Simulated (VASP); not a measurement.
Set up this calculation in VASP 6.6.1, as the native input.

```yaml
Task: single point
Functional: r2SCAN
Potentials_or_basis: VASP PAW PBE potentials, release 64 (Si, C)
Cutoff: 660 eV
k_mesh: 10 × 10 × 3
Occupations: fermi-dirac, width 0.01 eV
Spin: no spin polarisation
Dipole_correction: no
Further_INCAR_settings: ALGO = Normal; EDIFF = 1e-06; NBANDS = 26
```

SiC:

```
Si C
1.0
     3.09396    0.00000    0.00000
    -1.54698    2.67945    0.00000
     0.00000    0.00000   10.12878
Si C
4 4
Direct
  0.66667 0.33333 0.93784
  0.33333 0.66667 0.43784
  0.00000 0.00000 0.68790
  0.00000 0.00000 0.18790
  0.66667 0.33333 0.74981
  0.33333 0.66667 0.24981
  0.00000 0.00000 0.50045
  0.00000 0.00000 0.00045
```

One way to write it, as run:

POSCAR

```
SiC
1.0
    3.0939615128      0.0000000290      0.0000000000
   -1.5469807815      2.6794492539      0.0000000000
    0.0000000000      0.0000000000     10.1287833594
Si C
4 4
Direct
    0.6666666666      0.3333333332      0.9378448601
    0.3333333334      0.6666666666      0.4378448600
    0.0000000000      0.0000000000      0.6879001300
    0.0000000000      0.0000000000      0.1879001300
    0.6666666666      0.3333333332      0.7498071200
    0.3333333334      0.6666666666      0.2498071200
    0.0000000000      0.0000000000      0.5004468900
    0.0000000000      0.0000000000      0.0004468900
```

INCAR.step1

```
ALGO = Normal
EDIFF = 1E-5
ENCUT = 660
GGA = PE
GGA_COMPAT = False
ISMEAR = -1
LASPH = True
LCHARG = False
LREAL = False
LWAVE = True
NBANDS = 26
NELM = 120
PREC = Accurate
SIGMA = 0.01
```

INCAR.step2

```
ALGO = Normal
EDIFF = 1E-6
ENCUT = 660
GGA_COMPAT = False
ISIF = 2
ISMEAR = -1
ISTART = 1
LASPH = True
LCHARG = True
LELF = True
LMIXTAU = True
LREAL = False
LVHAR = True
LWAVE = False
METAGGA = R2SCAN
NBANDS = 26
NELM = 120
PREC = Accurate
SIGMA = 0.01
```

KPOINTS

```
k-points
0
Gamma
  10 10 3
```

Potentials or basis: VASP PAW PBE potentials, release 64 (Si, C).

The run is started by

```bash
$ cat potpaw_PBE.64/Si/POTCAR potpaw_PBE.64/C/POTCAR > POTCAR
$ cp INCAR.step1 INCAR
$ mpirun -np 1 vasp_std > vasp.out
$ cp INCAR.step2 INCAR
$ mpirun -np 1 vasp_std > vasp.out
```

Results of the run:

The pressure is -3.9 GPa. The largest force is 0.005 eV/Å and the band gap on the k mesh is 2.60 eV (least direct gap 3.78 eV).

Caveat: the cell stands under tension; the PAW data sets were made with another functional, which shifts forces and pressure a little.

Run time: 5.2 min on 1 thread of Intel(R) Xeon(R) Platinum 8259CL CPU @ 2.50GHz (Skylake/Cascade Lake), on a shared host, peak memory 0.3 GiB.
